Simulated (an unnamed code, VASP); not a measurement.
Two plane-wave programs on Hf3Ta2O

```
Hf Ta O
1.0
     0.00000    3.73018    4.82706
     3.41747    0.00000    4.82706
     3.41747    3.73018    0.00000
Hf Ta O
3 2 1
Direct
  0.50000 0.00000 0.50000
  0.00000 0.50000 0.00000
  0.50000 0.50000 0.50000
  0.50000 0.50000 0.00000
  0.00000 0.00000 0.50000
  0.00000 0.00000 0.00000
```

Alike in both runs: task single point; functional PBE; k mesh 4 × 4 × 4; occupations gaussian, width 0.1 eV; collinear spin.

```csv
,VASP,unnamed code
version,VASP 6.6.1,unnamed code
potentials or method,"VASP PAW PBE potentials, release 64 (Hf_pv, Ta_pv, O)","scalar-relativistic, plane waves, PAW"
plane-wave cutoff (eV),520,420
valence electrons in the cell,58,110
```

The unnamed code gave:

- gap on the k mesh at the Fermi level (eV): none
- pressure (GPa): 0.1
- traceless stress, the component that is largest in VASP (GPa): -0.07
- net moment per atom (μB): 0.00

Q: What did VASP give for the same quantities?

A: gap on the k mesh at the Fermi level (eV): none; pressure (GPa): -0.1; traceless stress, the component that is largest in VASP (GPa): -0.24; net moment per atom (μB): 0.00.

A gap of «none» marks a metal or a gap that the smearing closes. VASP's potentials hold 58 valence electrons a cell and the unnamed code's 110, so a difference there can come from the potentials and not from the codes. The unnamed code's warnings: seeded moment not kept.

Neither program's run includes spin-orbit coupling.

Cost of the runs:

|  | VASP | unnamed code |
| --- | --- | --- |
| wall time | not given | 47 s |
| run on | 1 core | 1 thread |
| processor | Intel Xeon Platinum 8488C (Sapphire Rapids) | Arm Neoverse V2 |
| launch command | `mpirun -np 1 vasp_std > vasp.out` | `dft run input.yaml --threads 1 --pin off --max-ram 2560MiB --backend cpu --events-out ev --progress --plain --runs-dir out` |

Each run was timed once on a host shared with other jobs, which can slow it. A run may also have computed things that aren't shown. The unnamed code was a development build. These times show the scale of the cost.
